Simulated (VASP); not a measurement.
# TaSi5B2 (C2) in VASP: single point with PBE

Aim: the single point of TaSi5B2 with PBE.

All numbers are computed with VASP 6.6.1; they aren't measurements. Logs are shortened: lines on timing, memory, paths and dates and some standing lists are left out, and cuts for length are marked.

### 1 The cell of the first run

It takes space group C2 (No. 5, monoclinic). Conventional cell: a = 6.556 Å, b = 6.322 Å, c = 5.245 Å, α = 90.00°, β = 91.90°, γ = 90.00°. Ta (site symmetry 2) has 4 B at 2.30 to 2.33 Å and 7 Si at 2.63 to 2.92 Å within 3.0 Å. Si (site symmetry 2) has 8 Si at 2.43 to 3.28 Å and 2 Ta at 2.63 Å and 4 B at 3.07 to 3.32 Å within 3.4 Å. Si (site symmetry 2) has 4 B at 2.30 to 2.33 Å and 6 Si at 2.63 to 2.86 Å and 1 Ta at 2.92 Å within 3.0 Å. Within 3.4 Å of Si (site symmetry 2) lie 10 Si at 2.45 to 3.28 Å and 4 B at 3.08 to 3.32 Å. Within 2.9 Å of Si (site symmetry 1) lie 1 B at 2.07 Å and 6 Si at 2.43 to 2.86 Å and 2 Ta at 2.81 to 2.87 Å. Within 2.7 Å of B (site symmetry 1) lie 3 Si at 2.07 to 2.33 Å and 2 Ta at 2.30 to 2.33 Å.

The cell was built from a structure type or drawn by symmetry, and may not be a known phase.

### 2 Single point, PBE

Contents of INCAR:

```
PREC = Accurate
ENCUT = 500
EDIFF = 1E-6
ISMEAR = 0
SIGMA = 0.2
LREAL = False
LASPH = True
NELM = 120
ALGO = Normal
ISIF = 2
LWAVE = False
LCHARG = False
GGA = PE
NBANDS = 28
GGA_COMPAT = False
```

Contents of KPOINTS:

```
Automatic mesh
0
Gamma
  4 4 3
```

Contents of POSCAR:

```
TaSi5B2
1.0
    3.2777517168     -3.1608188281     -0.0131875297
    3.2777517168      3.1608188281     -0.0131875297
   -0.1530267768      0.0000000000      5.2428188136
Ta Si B
1 5 2
Direct
    0.1238767253      0.8761232747      0.0000000000
    0.0934667863      0.9065332137      0.5000000000
    0.5862115123      0.4137884877      0.0000000000
    0.6065709363      0.3934290637      0.5000000000
    0.6054500210      0.8970721466      0.6775306096
    0.1029278534      0.3945499790      0.3224693904
    0.6205131759      0.9180170305      0.0731494182
    0.0819829695      0.3794868241      0.9268505818
```

Potentials or basis: VASP PAW PBE potentials, release 64 (Ta_pv, Si, B).

Launch:

```bash
cat potpaw_PBE.64/Ta_pv/POTCAR potpaw_PBE.64/Si/POTCAR potpaw_PBE.64/B/POTCAR > POTCAR
mpirun -np 1 vasp_std > vasp.out
```

OUTCAR:

```text
PREC = Accurate
   ENCUT = 500
   EDIFF = 1E-6
   ISMEAR = 0
   LREAL = False
   LASPH = True
   NELM = 120
   ISIF = 2
   GGA = PE

 ion  position               nearest neighbor table
   1  0.124  0.876  0.000-   7 2.30   8 2.30   8 2.33   7 2.33   2 2.63   2 2.63   5 2.81   6 2.81
                             5 2.87   6 2.87   3 2.92   3 3.29   3 3.29
   2  0.093  0.907  0.500-   5 2.43   6 2.43   5 2.49   6 2.49   1 2.63   1 2.63   4 3.08
   3  0.586  0.414  0.000-   7 2.30   8 2.30   7 2.33   8 2.33   4 2.63   4 2.63   5 2.81   6 2.81
                             5 2.86   6 2.86   1 2.92   1 3.29   1 3.29
   4  0.607  0.393  0.500-   5 2.45   6 2.45   6 2.47   5 2.47   3 2.63   3 2.63   2 3.08
   5  0.605  0.897  0.678-   7 2.07   2 2.43   4 2.45   4 2.47   2 2.49   1 2.81   3 2.81   3 2.86
                             1 2.87
   6  0.103  0.395  0.322-   8 2.07   2 2.43   4 2.45   4 2.47   2 2.49   1 2.81   3 2.81   3 2.86
                             1 2.87
   7  0.621  0.918  0.073-   5 2.07   3 2.30   1 2.30   3 2.33   1 2.33
   8  0.082  0.379  0.927-   6 2.07   3 2.30   1 2.30   3 2.33   1 2.33

  LATTYP: Found a base centered monoclinic cell.
 ALAT       =     6.5555564914
 B/A-ratio  =     0.9643174709
 C/A-ratio  =     0.8000925030
 COS(beta)  =    -0.0331968216

  Lattice vectors:

 A1 = (   3.2777517168,  -3.1608188281,  -0.0131875297)
 A2 = (   3.2777517168,   3.1608188281,  -0.0131875297)
 A3 = (  -0.1530267768,   0.0000000000,   5.2428188136)

Analysis of symmetry for initial positions (statically):
=====================================================================
 Subroutine PRICEL returns:
 Original cell was already a primitive cell.

 Routine SETGRP: Setting up the symmetry group for a
 base centered monoclinic supercell.

 Subroutine GETGRP returns: Found  2 space group operations
 (whereof  2 operations were pure point group operations)
 out of a pool of  4 trial point group operations.

The static configuration has the point symmetry C_2 .

Analysis of symmetry for dynamics (positions and initial velocities):
=====================================================================
 Subroutine PRICEL returns:
 Original cell was already a primitive cell.

 Routine SETGRP: Setting up the symmetry group for a
 base centered monoclinic supercell.

 Subroutine GETGRP returns: Found  2 space group operations
 (whereof  2 operations were pure point group operations)
 out of a pool of  4 trial point group operations.

The dynamic configuration has the point symmetry C_2 .

 Subroutine INISYM returns: Found  2 space group operations
 (whereof  2 operations are pure point group operations),
 and found     1 'primitive' translations

----------------------------------------------------------------------------------------

                                     Primitive cell

  volume of cell :     108.6224

  direct lattice vectors                    reciprocal lattice vectors
     3.277751717 -3.160818828 -0.013187530     0.152561501 -0.158186858  0.004452947
     3.277751717  3.160818828 -0.013187530     0.152561501  0.158186858  0.004452947
    -0.153026777  0.000000000  5.242818814     0.000767491  0.000000000  0.190759491

  length of vectors
     4.553526753  4.553526753  5.245051602     0.219813381  0.219813381  0.190761035

  position of ions in fractional coordinates (direct lattice)
     0.123876725  0.876123275  0.000000000
     0.093466786  0.906533214  0.500000000
     0.586211512  0.413788488  0.000000000
     0.606570936  0.393429064  0.500000000
     0.605450021  0.897072147  0.677530610
     0.102927853  0.394549979  0.322469390
     0.620513176  0.918017031  0.073149418
     0.081982969  0.379486824  0.926850582

  ion indices of the primitive-cell ions
   primitive index   ion index
                 1           1
                 2           2
                 3           3
                 4           4
                 5           5
                 6           6
                 7           7
                 8           8

----------------------------------------------------------------------------------------

 KPOINTS: Automatic mesh

Automatic generation of k-mesh.
 Grid dimensions read from file:
 generate k-points for:    4    4    3

 Generating k-lattice:

  Cartesian coordinates                     Fractional coordinates (reciprocal lattice)
     0.038140375 -0.039546715  0.001113237     0.250000000  0.000000000 -0.000000000
     0.038140375  0.039546715  0.001113237     0.000000000  0.250000000 -0.000000000
     0.000255830  0.000000000  0.063586497     0.000000000  0.000000000  0.333333333

  Length of vectors
     0.054953345  0.054953345  0.063587012

  Shift w.r.t. Gamma in fractional coordinates (k-lattice)
     0.000000000  0.000000000  0.000000000

 Subroutine IBZKPT returns following result:
 ===========================================

 Found     17 irreducible k-points:

 Following reciprocal coordinates:
            Coordinates               Weight
  0.000000  0.000000  0.000000      1.000000
  0.250000 -0.000000  0.000000      4.000000
  0.500000 -0.000000  0.000000      2.000000
  0.250000  0.250000  0.000000      2.000000
  0.500000  0.250000  0.000000      4.000000
 -0.250000  0.250000  0.000000      2.000000
[... 9 lines left out ...]
 -0.250000  0.500000  0.333333      4.000000
 -0.250000 -0.250000  0.333333      2.000000
   k-points           NKPTS =     17   k-points in BZ     NKDIM =     17   number of bands    NBANDS=     28
   number of dos      NEDOS =    301   number of ions     NIONS =      8
   total plane-waves  NPLWV =  51840
   dimension x,y,z NGX =    36 NGY =   36 NGZ =   40
   dimension x,y,z NGXF=    72 NGYF=   72 NGZF=   80
   ions per type =               1   5   2
   NGX,Y,Z   is equivalent  to a cutoff of  13.14, 13.14, 12.68 a.u.
   NGXF,Y,Z  is equivalent  to a cutoff of  26.29, 26.29, 25.36 a.u.
 SYSTEM =  unknown system
   PREC   = accura    normal or accurate (medium, high low for compatibility)
   ISTART =      0    job   : 0-new  1-cont  2-samecut
   ICHARG =      2    charge: 1-file 2-atom 10-const
   ISPIN  =      1    spin polarized calculation?
   LNONCOLLINEAR =      F non collinear calculations
   LSORBIT =      F    spin-orbit coupling
   LASPH  =      T    aspherical Exc in radial PAW
   ENCUT  =  500.0 eV  36.75 Ry    6.06 a.u.   8.30  8.30  9.56*2*pi/ulx,y,z
   NELM   =    120;   NELMIN=  2; NELMDL= -5     # of ELM steps
   EDIFF  = 0.1E-05   stopping-criterion for ELM
   LREAL  =      F    real-space projection
   EDIFFG = 0.1E-04   stopping-criterion for IOM
   NSW    =      0    number of steps for IOM
   IBRION =     -1    ionic relax: 0-MD 1-quasi-New 2-CG
   NFREE  =      0    steps in history (QN), initial steepest desc. (CG)
   ISIF   =      2    stress and relaxation
   ISYM   =      2    0-nonsym 1-usesym 2-fastsym
   POTIM  = 0.5000    time-step for ionic-motion
   TEBEG  =    0.0;   TEEND  =   0.0 temperature during run
   PSTRESS=    0.0 pullay stress
   NELECT =      37.0000    total number of electrons
   NUPDOWN=      -1.0000    fix difference up-down
   EMIN   =  10.00;   EMAX   =-10.00  energy-range for DOS
   EFERMI =   0.00;   METHOD = LEGACY
   ISMEAR =     0;   SIGMA  =   0.20  broadening in eV -4-tet -1-fermi 0-gaus
   EFERMI_NEDOS =   21; number of points for ismear=-14 and -15
   IALGO  =     38    algorithm
   IMIX   =      4    mixing-type and parameters
     AMIX     =   0.40;   BMIX     =  1.00
     AMIX_MAG =   1.60;   BMIX_MAG =  1.00
  volume/ion in A,a.u.               =      13.58        91.63
  Fermi-wavevector in a.u.,A,eV,Ry     =   1.143323  2.160567 17.785363  1.307187
  Thomas-Fermi vector in A             =   2.280018
   LORBIT       =      0    0 simple, 1 ext, 2 COOP (PROOUT), +10 PAW based schemes
   GGA     = PE    functional components
   LHFCALC =     F    Hartree Fock is set to
   AEXX    =    0.0000 exact exchange contribution
   IVDW    =     0    specifies the selected vdW correction
   LEPSILON=     F    determine dielectric tensor
   LRPA    =     F    only Hartree local field effects (RPA)
 non-spin polarized calculation
 Gauss-broadening in eV      SIGMA  =   0.20
  energy-cutoff  :      500.00
  volume of cell :      108.62
 maximum number of plane-waves:      2770
 NGX is ok and might be reduce to    36
   NGX = 17   NGY = 17   NGZ = 19

 number of electron      36.9999997 magnetization

 Free energy of the ion-electron system (eV)
  ---------------------------------------------------
  ext. energy  EPLUGINS =         0.00000000
  ---------------------------------------------------
  free energy    TOTEN  =       -49.36674277 eV

  energy without entropy =      -49.31437841  energy(sigma->0) =      -49.34056059

 E-fermi :   8.2204     XC(G=0): -11.3065

 val. band max:        8.2096343486   @ k =   0.5000   0.2500   0.0000
 cond. band min:       8.2586894015   @ k =   0.5000  -0.0000   0.0000
 fundamental gap:      0.0490550530
 Fermi energy:         8.2204498047

 k-point     1 :       0.0000    0.0000    0.0000
  band No.  band energies     occupation
      1     -26.1425      2.00000
      2     -26.0723      2.00000
      3     -26.0525      2.00000
      4      -5.3561      2.00000
      5      -1.3393      2.00000
      6      -1.0405      2.00000
[... 20 lines left out ...]
     27      12.0649      0.00000
     28      12.2092      0.00000

 k-point     2 :       0.2500   -0.0000    0.0000
  band No.  band energies     occupation
      1     -26.1425      2.00000
      2     -26.0735      2.00000
      3     -26.0533      2.00000
      4      -4.9208      2.00000
      5      -1.8548      2.00000
      6      -0.9050      2.00000
[... 457 lines left out ...]
 k-point    17 :      -0.2500   -0.2500    0.3333
  band No.  band energies     occupation
      1     -26.1439      2.00000
      2     -26.0744      2.00000
      3     -26.0546      2.00000
      4      -4.0177      2.00000
      5      -2.5137      2.00000
      6      -0.4837      2.00000
[... 20 lines left out ...]
     27      12.2424      0.00000
     28      13.5526      0.00000

------------------------ aborting loop because EDIFF is reached ----------------------------------------

  FORCE on cell =-STRESS in cart. coord.  units (eV):
  Direction    XX          YY          ZZ          XY          YZ          ZX
  --------------------------------------------------------------------------------------
  -------------------------------------------------------------------------------------
  Total       -0.0276392      0.4345715     -0.1928707      0.0000000      0.0000000     -0.0746862
  in kB       -0.4076779      6.4099157     -2.8448360      0.0000000      0.0000000     -1.1016190
  external PRESSURE =       1.0524673 kB  Pullay stress =       0.0000000 kB

 VOLUME and BASIS-vectors are now :
 -----------------------------------------------------------------------------
  energy-cutoff  :      500.00
  volume of cell :      108.62
      direct lattice vectors                 reciprocal lattice vectors
     3.277751717 -3.160818828 -0.013187530     0.152561501 -0.158186858  0.004452947
     3.277751717  3.160818828 -0.013187530     0.152561501  0.158186858  0.004452947
    -0.153026777  0.000000000  5.242818814     0.000767491  0.000000000  0.190759491

 POSITION                                       TOTAL-FORCE (eV/Angst)
 -----------------------------------------------------------------------------------
      3.27775      2.37772     -0.01319         0.000000      0.028928     -0.000000
      3.20124      2.56996      2.60822         0.000000     -0.026414     -0.000000
      3.27775     -0.54500     -0.01319         0.000000     -0.000066     -0.000000
      3.20124     -0.67370      2.60822         0.000000     -0.028645     -0.000000
      4.82121      0.92176      3.53236         0.013277      0.032535     -0.008267
      1.58126      0.92176      1.68409        -0.013277      0.032535      0.008267
      5.03173      0.94036      0.36322         0.006572     -0.019437     -0.028382
      1.37075      0.94036      4.85322        -0.006572     -0.019437      0.028382
 -----------------------------------------------------------------------------------
    total drift:                                0.000000      0.000166     -0.000000

  FREE ENERGIE OF THE ION-ELECTRON SYSTEM (eV)
  ---------------------------------------------------
  free  energy   TOTEN  =       -49.3667427671 eV

  energy  without entropy=      -49.3143784107  energy(sigma->0) =      -49.34056059
```

It took 71 s on 1 thread of Intel Xeon 8259CL, shared host; peak memory 0.23 GiB.

Results:

```yaml
Free_energy: -49.3667 eV
Pressure: 0.1 GPa
Largest_force: 0.036 eV/Å
Band_gap_on_the_k_mesh: zero (an odd number of electrons rules out a gap without spin polarisation)
```

Forces on the atoms (eV/Å):
```
Ta   0.000  0.029  0.000
Si   0.000 -0.026  0.000
Si   0.000  0.000  0.000
Si   0.000 -0.029  0.000
Si   0.013  0.033 -0.008
Si  -0.013  0.033  0.008
B    0.007 -0.019 -0.028
B   -0.007 -0.019  0.028
```

Stress tensor (GPa, compression positive):
```
-0.04  0.00 -0.11
 0.00  0.64  0.00
-0.11  0.00 -0.28
```

Levels at points of the mesh, in eV from the Fermi level:
```csv
k point,band 17,band 18,band 19,band 20,band 21,band 22
"(0.00, 0.00, 0.00)",-1.40,-1.23,-0.79,-0.32,0.36,1.35
"(0.50, 0.00, 0.00)",-1.52,-1.32,0.04,0.84,1.91,1.95
"(0.50, 0.50, 0.00)",0.55,0.91,1.59,1.97,2.43,2.84
```

Caveat: the k points lie up to 0.40 Å⁻¹ apart, too coarse for converged energies and pressures of a metal; spin-orbit coupling is left out, which moves the levels of the heavy elements.
